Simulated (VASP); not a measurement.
Set up this calculation in VASP 6.6.1, as the native input.

```
Task                   : single point
Functional             : PBE
Potentials or basis    : VASP PAW PBE potentials, release 64 (Sm_3, Ta_pv, Cl), 4f in core
Cutoff                 : 500 eV
k mesh                 : 6 × 6 × 6
Occupations            : gaussian, width 0.1 eV
Spin                   : no spin polarisation
Dipole correction      : no
Further INCAR settings : ALGO = Normal; EDIFF = 1e-06; NBANDS = 38
```

The structure of SmTa3Cl2 lies in POSCAR:

```
SmTa3Cl2
1.0
    4.8430751527      0.0000000000      0.0000000000
   -2.4215375763      4.1942261146      0.0000000000
    0.0000000000      0.0000000000      7.0793923439
Sm Ta Cl
1 3 2
Direct
    0.6666666667      0.3333333333      0.9313502809
    0.0000000000      0.0000000000      0.5812795617
    0.3333333333      0.6666666667      0.4640698219
    0.6666666667      0.3333333333      0.4892093469
    0.0000000000      0.0000000000      0.9297545216
    0.3333333333      0.6666666667      0.1043364670
```

The input as run:

INCAR

```
SYSTEM = SmTa3Cl2
  ALGO = Normal
  EDIFF = 1E-6
  ENCUT = 500
  GGA = PE
  GGA_COMPAT = .FALSE.
  ISIF = 2
  ISMEAR = 0
  LASPH = .TRUE.
  LCHARG = .FALSE.
  LMAXMIX = 6
  LREAL = .FALSE.
  LWAVE = .FALSE.
  NBANDS = 38
  NELM = 200
  PREC = Accurate
  SIGMA = 0.1
```

KPOINTS

```
k-points
0
G
  6 6 6
  0 0 0
```

Potentials or basis: VASP PAW PBE potentials, release 64 (Sm_3, Ta_pv, Cl), 4f in core.

The run is started by

```sh
$ cat potpaw_PBE.64/Sm_3/POTCAR potpaw_PBE.64/Ta_pv/POTCAR potpaw_PBE.64/Cl/POTCAR > POTCAR
$ mpirun -np 1 vasp_std > vasp.out
```

It gave:

```yaml
Pressure: -2.7 GPa
Largest_force: 0.016 eV/Å
Band_gap_on_the_k_mesh: zero (bands 29 and 30 overlap by 0.70 eV)
```

Caveat: spin-orbit coupling is left out, which moves the levels of the heavy elements; the 4f electrons are frozen in the core, so they carry no moment and show no levels; the run has no spin polarisation.

Wall time 79 s on 1 thread of Intel(R) Xeon(R) Platinum 8559C (Emerald Rapids) (shared host), peak memory 0.34 GiB.
